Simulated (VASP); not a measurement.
# Ga10SiO18 (a cell with a defect) in VASP: notebook

Runs on Ga10SiO18 (a cell with a defect). Level: PBE. Tasks: single point.

Everything below comes from runs of VASP 6.6.1. Logs are shortened: lines on timing, memory, paths and dates and some standing lists are left out, and cuts for length are marked.

### 1 The cell of the first run

The cell holds a defect, 29 atoms: a = 9.250 Å, b = 5.877 Å, c = 6.416 Å, α = 103.29°, β = 103.90°, γ = 90.00°.

### 2 Single point, PBE

INCAR reads:

```
ALGO = Normal
EDIFF = 1E-6
ENCUT = 520
GGA = PE
GGA_COMPAT = False
ISIF = 2
ISMEAR = -1
LASPH = True
LCHARG = False
LREAL = False
LWAVE = False
NBANDS = 141
NELECT = 244.0
NELM = 120
PREC = Accurate
SIGMA = 0.01
```

KPOINTS reads:

```
Automatic mesh
0
Gamma
  1 1 1
  0.25 0.25 0.25
```

POSCAR reads:

```
Ga10SiO18
1.0
    0.0000000000      9.2496621800      0.0000000000
   -1.3977182400      0.0000000000      5.7085775500
    6.2279771500     -1.5416103600      0.0067278600
Si Ga O
1 10 18
Direct
    0.1212602557      0.6865387787      0.6919545747
    0.2268331847      0.3289465161      0.3365452195
    0.2960800928      0.2039855711      0.8249579349
    0.0307285169      0.7992671979      0.1786569240
    0.5506340469      0.3187653124      0.3226255544
    0.6381088523      0.1948867370      0.8082706758
    0.3691358242      0.7875805722      0.1875852616
    0.7721223936      0.6777052997      0.6846510261
    0.8874625316      0.3220675498      0.3130051705
    0.9739157705      0.1954358364      0.8163874465
    0.6927598682      0.7978763342      0.1837655541
    0.1658534689      0.7372680106     -0.0043177393
    0.1620818933      0.2592740917      1.0066199075
    0.2398001426      0.4417733157      0.6618172266
    0.0601282501      0.5842986805      0.3669423872
    0.0543168619      0.1139571336      0.3206028536
    0.2391033140      0.8964343831      0.6761695664
    0.5033285359      0.7540657799      0.0234186968
    0.4961217353      0.2459657350      0.9780700268
    0.6300118128      0.4183013722      0.6429433066
    0.3852778309      0.5378964694      0.3222971055
    0.3841552035      0.1042962774      0.3430164375
    0.6407943915      0.9070013197      0.6367915232
    0.8353748868      0.7435991952      0.0128618417
    0.8371871022      0.2586432078      0.9886316563
    0.9557325823      0.4402831337      0.6585678907
    0.7333807673      0.5605152341      0.3421056575
    0.7261525116      0.1159760302      0.3135389758
    0.9623721000      0.8675118137      0.6889339769
```

Potentials or basis: VASP PAW PBE potentials, release 64 (Si, Ga_d, O).

On the command line:

```bash
$ cat potpaw_PBE.64/Si/POTCAR potpaw_PBE.64/Ga_d/POTCAR potpaw_PBE.64/O/POTCAR > POTCAR
$ mpirun -np 1 vasp_std > vasp.out
```

OUTCAR:

```text
EDIFF = 1E-6
   ENCUT = 520
   GGA = PE
   ISIF = 2
   ISMEAR = -1
   LASPH = True
   LREAL = False
   NELECT = 244.0
   NELM = 120
   PREC = Accurate

 ion  position               nearest neighbor table
   1  0.121  0.687  0.692-  17 1.68  14 1.81  29 1.81  12 1.84  15 1.97  26 2.05
   2  0.227  0.329  0.337-  21 1.94  22 1.96  13 2.00  16 2.00  14 2.01  15 2.16
   3  0.296  0.204  0.825-  17 1.85  19 1.86  13 1.88  14 1.93
   4  0.031  0.799  0.179-  24 1.85  16 1.85  12 1.89  15 1.92
   5  0.551  0.319  0.323-  20 1.96  21 2.00  28 2.02  22 2.04  19 2.09  27 2.17
   6  0.638  0.195  0.808-  23 1.80  20 1.86  19 1.88  25 1.91
   7  0.369  0.788  0.188-  18 1.79  21 1.86  22 1.89  12 1.96
   8  0.772  0.678  0.685-  23 1.84  20 1.94  24 1.99  29 2.07  27 2.09  26 2.21
   9  0.887  0.322  0.313-  28 1.92  25 1.97  16 1.97  27 2.01  26 2.10  15 2.13
  10  0.974  0.195  0.816-  13 1.85  25 1.86  29 1.90  26 1.93
  11  0.693  0.798  0.184-  18 1.79  28 1.86  24 1.89  27 1.89
  12  0.166  0.737  0.996-   1 1.84   4 1.89   7 1.96
  13  0.162  0.259  0.007-  10 1.85   3 1.88   2 2.00
  14  0.240  0.442  0.662-   1 1.81   3 1.93   2 2.01
  15  0.060  0.584  0.367-   4 1.92   1 1.97   9 2.13   2 2.16
  16  0.054  0.114  0.321-   4 1.85   9 1.97   2 2.00
  17  0.239  0.896  0.676-   1 1.68   3 1.85
  18  0.503  0.754  0.023-  11 1.79   7 1.79
  19  0.496  0.246  0.978-   3 1.86   6 1.88   5 2.09
  20  0.630  0.418  0.643-   6 1.86   8 1.94   5 1.96
  21  0.385  0.538  0.322-   7 1.86   2 1.94   5 2.00
  22  0.384  0.104  0.343-   7 1.89   2 1.96   5 2.04
  23  0.641  0.907  0.637-   6 1.80   8 1.84
  24  0.835  0.744  0.013-   4 1.85  11 1.89   8 1.99
  25  0.837  0.259  0.989-  10 1.86   6 1.91   9 1.97
  26  0.956  0.440  0.659-  10 1.93   1 2.05   9 2.10   8 2.21
  27  0.733  0.561  0.342-  11 1.89   9 2.01   8 2.09   5 2.17
  28  0.726  0.116  0.314-  11 1.86   9 1.92   5 2.02
  29  0.962  0.868  0.689-   1 1.81  10 1.90   8 2.07

  LATTYP: Found a triclinic cell.
 ALAT       =     5.8771994966
 B/A-ratio  =     1.6412011407
 C/A-ratio  =     2.7541529852
 COS(alpha) =     0.0064926560
 COS(beta)  =     0.5439765005
 COS(gamma) =     0.7621873503

  Lattice vectors:

 A1 = (   1.3977182400,   0.0000000000,  -5.7085775500)
 A2 = (   7.6256953900,  -1.5416103600,  -5.7018496900)
 A3 = (  -9.6605178200,  -6.1664414600, -11.4306108200)

Analysis of symmetry for initial positions (statically):
=====================================================================
 Subroutine PRICEL returns:
 Original cell was already a primitive cell.

 Routine SETGRP: Setting up the symmetry group for a
 triclinic supercell.

 Subroutine GETGRP returns: Found  1 space group operations
 (whereof  1 operations were pure point group operations)
 out of a pool of  2 trial point group operations.

The static configuration has the point symmetry C_1 .

Analysis of symmetry for dynamics (positions and initial velocities):
=====================================================================
 Subroutine PRICEL returns:
 Original cell was already a primitive cell.

 Routine SETGRP: Setting up the symmetry group for a
 triclinic supercell.

 Subroutine GETGRP returns: Found  1 space group operations
 (whereof  1 operations were pure point group operations)
 out of a pool of  2 trial point group operations.

The dynamic configuration has the point symmetry C_1 .

 Subroutine INISYM returns: Found  1 space group operations
 (whereof  1 operations are pure point group operations),
 and found     1 'primitive' translations

----------------------------------------------------------------------------------------

                                     Primitive cell

  volume of cell :     328.9392

  direct lattice vectors                    reciprocal lattice vectors
     0.000000000  9.249662180  0.000000000     0.026753887  0.108112056  0.006550563
    -1.397718240  0.000000000  5.708577550    -0.000189185  0.000000000  0.175128666
     6.227977150 -1.541610360  0.006727860     0.160523321  0.000000000  0.039303377

  length of vectors
     9.249662180  5.877199497  6.415941641     0.111565663  0.175128768  0.165264914

  position of ions in fractional coordinates (direct lattice)
     0.121260256  0.686538779  0.691954575
     0.226833185  0.328946516  0.336545220
     0.296080093  0.203985571  0.824957935
     0.030728517  0.799267198  0.178656924
     0.550634047  0.318765312  0.322625554
     0.638108852  0.194886737  0.808270676
[... 21 lines left out ...]
     0.726152512  0.115976030  0.313538976
     0.962372100  0.867511814  0.688933977

  ion indices of the primitive-cell ions
   primitive index   ion index
                 1           1
                 2           2
                 3           3
                 4           4
                 5           5
                 6           6
[... 21 lines left out ...]
                28          28
                29          29

----------------------------------------------------------------------------------------

 KPOINTS: Automatic mesh

Automatic generation of k-mesh.
 Grid dimensions read from file:
 generate k-points for:    1    1    1

 Generating k-lattice:

  Cartesian coordinates                     Fractional coordinates (reciprocal lattice)
     0.026753887  0.108112056  0.006550563     1.000000000  0.000000000  0.000000000
    -0.000189185  0.000000000  0.175128666     0.000000000  1.000000000  0.000000000
     0.160523321  0.000000000  0.039303377     0.000000000 -0.000000000  1.000000000

  Length of vectors
     0.111565663  0.175128768  0.165264914

  Shift w.r.t. Gamma in fractional coordinates (k-lattice)
     0.250000000  0.250000000  0.250000000

 Subroutine IBZKPT returns following result:
 ===========================================

 Found      1 irreducible k-points:

 Following reciprocal coordinates:
            Coordinates               Weight
  0.250000  0.250000  0.250000      2.000000
   k-points           NKPTS =      1   k-points in BZ     NKDIM =      1   number of bands    NBANDS=    141
   number of dos      NEDOS =    301   number of ions     NIONS =     29
   total plane-waves  NPLWV = 161280
   dimension x,y,z NGX =    70 NGY =   48 NGZ =   48
   dimension x,y,z NGXF=   140 NGYF=   96 NGZF=   96
   ions per type =               1  10  18
   NGX,Y,Z   is equivalent  to a cutoff of  12.58, 13.58, 12.44 a.u.
   NGXF,Y,Z  is equivalent  to a cutoff of  25.16, 27.16, 24.87 a.u.
 SYSTEM =  unknown system
   PREC   = accura    normal or accurate (medium, high low for compatibility)
   ISTART =      0    job   : 0-new  1-cont  2-samecut
   ICHARG =      2    charge: 1-file 2-atom 10-const
   ISPIN  =      1    spin polarized calculation?
   LNONCOLLINEAR =      F non collinear calculations
   LSORBIT =      F    spin-orbit coupling
   LASPH  =      T    aspherical Exc in radial PAW
   ENCUT  =  520.0 eV  38.22 Ry    6.18 a.u.  17.20 10.93 11.93*2*pi/ulx,y,z
   NELM   =    120;   NELMIN=  2; NELMDL= -5     # of ELM steps
   EDIFF  = 0.1E-05   stopping-criterion for ELM
   LREAL  =      F    real-space projection
   EDIFFG = 0.1E-04   stopping-criterion for IOM
   NSW    =      0    number of steps for IOM
   IBRION =     -1    ionic relax: 0-MD 1-quasi-New 2-CG
   NFREE  =      0    steps in history (QN), initial steepest desc. (CG)
   ISIF   =      2    stress and relaxation
   ISYM   =      2    0-nonsym 1-usesym 2-fastsym
   POTIM  = 0.5000    time-step for ionic-motion
   TEBEG  =    0.0;   TEEND  =   0.0 temperature during run
   PSTRESS=    0.0 pullay stress
   NELECT =     244.0000    total number of electrons
   NUPDOWN=      -1.0000    fix difference up-down
   EMIN   =  10.00;   EMAX   =-10.00  energy-range for DOS
   EFERMI =   0.00;   METHOD = LEGACY
   ISMEAR =    -1;   SIGMA  =   0.01  broadening in eV -4-tet -1-fermi 0-gaus
   EFERMI_NEDOS =   21; number of points for ismear=-14 and -15
   IALGO  =     38    algorithm
   IMIX   =      4    mixing-type and parameters
     AMIX     =   0.40;   BMIX     =  1.00
     AMIX_MAG =   1.60;   BMIX_MAG =  1.00
  volume/ion in A,a.u.               =      11.34        76.54
  Fermi-wavevector in a.u.,A,eV,Ry     =   1.481948  2.800475 29.880695  2.196169
  Thomas-Fermi vector in A             =   2.595795
   LORBIT       =      0    0 simple, 1 ext, 2 COOP (PROOUT), +10 PAW based schemes
   GGA     = PE    functional components
   LHFCALC =     F    Hartree Fock is set to
   AEXX    =    0.0000 exact exchange contribution
   IVDW    =     0    specifies the selected vdW correction
   LEPSILON=     F    determine dielectric tensor
   LRPA    =     F    only Hartree local field effects (RPA)
 non-spin polarized calculation
  energy-cutoff  :      520.00
  volume of cell :      328.94
 maximum number of plane-waves:      8866
 NGX is ok and might be reduce to    70
   NGX = 35   NGY = 21   NGZ = 23

 number of electron     244.0000000 magnetization

 Free energy of the ion-electron system (eV)
  ---------------------------------------------------
  ext. energy  EPLUGINS =         0.00000000
  ---------------------------------------------------
  free energy    TOTEN  =      -167.03313477 eV

  energy without entropy =     -167.03313477  energy(sigma->0) =     -167.03313477

 E-fermi :   3.6458     XC(G=0): -11.0597

 val. band max:        3.3844660909   @ k =   0.2500   0.2500   0.2500
 cond. band min:       7.0005164385   @ k =   0.2500   0.2500   0.2500
 fundamental gap:      3.6160503476
 Fermi energy:         3.6458193484

 k-point     1 :       0.2500    0.2500    0.2500
  band No.  band energies     occupation
      1     -15.9289      2.00000
      2     -15.3207      2.00000
      3     -15.0849      2.00000
      4     -14.8861      2.00000
      5     -14.7938      2.00000
      6     -14.6443      2.00000
[... 126 lines left out ...]
    133      10.3760      0.00000
    134      10.7466      0.00000
 [bands above 134 left out]

------------------------ aborting loop because EDIFF is reached ----------------------------------------

  FORCE on cell =-STRESS in cart. coord.  units (eV):
  Direction    XX          YY          ZZ          XY          YZ          ZX
  --------------------------------------------------------------------------------------
  -------------------------------------------------------------------------------------
  Total       15.6758296     17.8809178     14.8441298     -0.1420936      0.9608770     -0.7678849
  in kB       76.3528892     87.0933002     72.3018958     -0.6921008      4.6801821     -3.7401678
  external PRESSURE =      78.5826951 kB  Pullay stress =       0.0000000 kB

 VOLUME and BASIS-vectors are now :
 -----------------------------------------------------------------------------
  energy-cutoff  :      520.00
  volume of cell :      328.94
      direct lattice vectors                 reciprocal lattice vectors
     0.000000000  9.249662180  0.000000000     0.026753887  0.108112056  0.006550563
    -1.397718240  0.000000000  5.708577550    -0.000189185  0.000000000  0.175128666
     6.227977150 -1.541610360  0.006727860     0.160523321  0.000000000  0.039303377

 POSITION                                       TOTAL-FORCE (eV/Angst)
 -----------------------------------------------------------------------------------
      3.34989      0.05489      3.92382         0.022654     -0.009303     -0.024614
      1.63622      1.57931      1.88008        -0.008943      0.009423     -0.005319
      4.85270      1.46688      1.17002        -0.015347      0.020857     -0.005637
     -0.00448      0.00881      4.56388        -0.005485      0.003898      0.002438
      1.56376      4.59582      1.82187        -0.008481     -0.007996     -0.005103
      4.76149      4.65625      1.11796        -0.012242     -0.014323     -0.004332
[... 21 lines left out ...]
      1.79061      6.23331      0.66417         0.009553      0.004090     -0.006014
      3.07813      7.83955      4.95689        -0.008437      0.013572     -0.019454
 -----------------------------------------------------------------------------------
    total drift:                               -0.001558     -0.000571      0.002617

  FREE ENERGIE OF THE ION-ELECTRON SYSTEM (eV)
  ---------------------------------------------------
  free  energy   TOTEN  =      -167.0331347680 eV

  energy  without entropy=     -167.0331347680  energy(sigma->0) =     -167.03313477
```

Wall time 2.7 min (1 thread of Intel Xeon 8259CL, shared host); peak memory 0.38 GiB.

What came out:

```
Free energy   : -167.0331 eV
Largest force : 0.050 eV/Å
```

Forces in eV/Å, atoms in the order of the input:
```
Si   0.023 -0.009 -0.025
Ga  -0.009  0.009 -0.005
Ga  -0.015  0.021 -0.006
Ga  -0.005  0.004  0.002
Ga  -0.008 -0.008 -0.005
Ga  -0.012 -0.014 -0.004
Ga   0.021  0.008  0.006
Ga   0.012 -0.012  0.007
Ga  -0.012  0.006  0.000
Ga  -0.014 -0.010 -0.018
Ga   0.006 -0.017 -0.001
O   -0.032  0.000 -0.009
O    0.023 -0.003  0.009
O    0.012 -0.014  0.016
O    0.029  0.006  0.010
O    0.023  0.009 -0.004
O   -0.025  0.024  0.018
O   -0.049  0.003 -0.008
O    0.022  0.004  0.005
O    0.020 -0.006  0.003
O    0.010 -0.004  0.014
O    0.020 -0.004 -0.011
O   -0.034 -0.019 -0.003
O   -0.006  0.007 -0.007
O    0.020 -0.005  0.010
O   -0.011  0.007  0.031
O   -0.006  0.001  0.001
O    0.010  0.004 -0.006
O   -0.008  0.014 -0.019
```

Caveat: the k points lie up to 1.10 Å⁻¹ apart, too coarse for converged energies, forces and pressures; the cell carries a net charge on a neutralising background, which shifts energy and pressure; the cell is charged against a uniform background, so pressure and absolute levels hang on convention.

### 3 Single point, PBE

INCAR reads:

```
SYSTEM = Ga10SiO18
ALGO = Normal
EDIFF = 1E-6
ENCUT = 520
GGA = PE
GGA_COMPAT = .FALSE.
ISIF = 2
ISMEAR = -1
LASPH = .TRUE.
LCHARG = .FALSE.
LREAL = .FALSE.
LWAVE = .FALSE.
NBANDS = 141
NELECT = 244.0
NELM = 120
PREC = Accurate
SIGMA = 0.01
```

KPOINTS is that of step 2.

POSCAR reads:

```
Ga10SiO18
1.0
    0.0000000000      9.2496621800      0.0000000000
   -1.3977182400      0.0000000000      5.7085775500
    6.2279771500     -1.5416103600      0.0067278600
Si Ga O
1 10 18
Direct
    0.4451079860      0.6837713496      0.6803683770
    0.2192501381      0.3209623511      0.3193659748
    0.3105519988      0.1999226841      0.8058000574
    0.0401403423      0.7885165131      0.2008653014
    0.5572089144      0.3256172280      0.3193907888
    0.6377780427      0.1985360979      0.8233709361
    0.3609344741      0.8006462990      0.1729625833
    0.7961148169      0.6871144584      0.6922772127
    0.8944123306      0.3180836830      0.3310341474
    0.9687855465      0.2000549688      0.8164680146
    0.6959688454      0.7930512928      0.1738483039
    0.1701591760      0.7476457778      0.0266710373
    0.1702244658      0.2468540687      0.9749457610
    0.3156786826      0.4387565444      0.6474851026
    0.0574104144      0.5313244016      0.3238896088
    0.0639642472      0.1066511115      0.3498343402
    0.3208786883      0.8927953676      0.6612944432
    0.4973940243      0.7362176653     -0.0132891378
    0.5014017857      0.2655162749      0.9964513115
    0.6039296367      0.4408277562      0.6615343402
    0.4084526611      0.5860973153      0.3662624212
    0.3918368151      0.1185253756      0.3123689205
    0.6061026267      0.8704249869      0.6930299238
    0.8423266830      0.7482036109      0.0194917143
    0.8317361841      0.2498734153      0.9986956482
    0.9166979105      0.4198119633      0.6474545009
    0.7190823973      0.5656689699      0.3409594971
    0.7141917975      0.1072479958      0.3140055201
    0.9144679640      0.9104423291      0.6432428428
```

Potentials or basis: VASP PAW PBE potentials, release 64 (Si, Ga_d, O).

On the command line:

```bash
$ cat potpaw_PBE.64/Si/POTCAR potpaw_PBE.64/Ga_d/POTCAR potpaw_PBE.64/O/POTCAR > POTCAR
$ mpirun -np 1 vasp_std > vasp.out
```

It took 2.6 min on 1 thread of Intel Xeon 8259CL, shared host; peak memory 0.38 GiB.

It converged, with:

```
Free energy   : -167.0747 eV
Largest force : 0.048 eV/Å
```

Forces on the atoms (eV/Å):
```
Si   0.011 -0.005 -0.041
Ga  -0.007  0.006  0.008
Ga  -0.019 -0.021 -0.008
Ga   0.019 -0.003  0.003
Ga  -0.009  0.001 -0.006
Ga  -0.007  0.005 -0.002
Ga  -0.007 -0.010 -0.002
Ga   0.006  0.010 -0.006
Ga  -0.001 -0.001  0.002
Ga  -0.009  0.019 -0.003
Ga   0.013  0.006  0.003
O   -0.046  0.002 -0.013
O    0.021 -0.001  0.010
O    0.012  0.009  0.020
O    0.003 -0.006  0.016
O    0.022 -0.003 -0.013
O   -0.019 -0.017  0.011
O   -0.036  0.006 -0.012
O    0.016 -0.004  0.014
O    0.001 -0.014  0.039
O    0.008  0.002  0.004
O    0.020  0.009 -0.008
O   -0.009 -0.014 -0.020
O   -0.013 -0.006 -0.005
O    0.022  0.004  0.011
O    0.019  0.002  0.005
O    0.003  0.000  0.000
O    0.016  0.002 -0.003
O   -0.032  0.021 -0.001
```

Levels at points of the mesh, in eV from the Fermi level:
```
           k point  band 120  band 121  band 122  band 123  band 124  band 125
(0.25, 0.25, 0.25)     -0.75     -0.50     -0.33      3.29      3.99      4.45
```

Caveat: the k points lie up to 1.10 Å⁻¹ apart, too coarse for converged energies, forces and pressures; the cell carries a net charge on a neutralising background, which shifts energy and pressure; the cell is charged against a uniform background, so pressure and absolute levels hang on convention.

(Continued in part 2 of 2.)
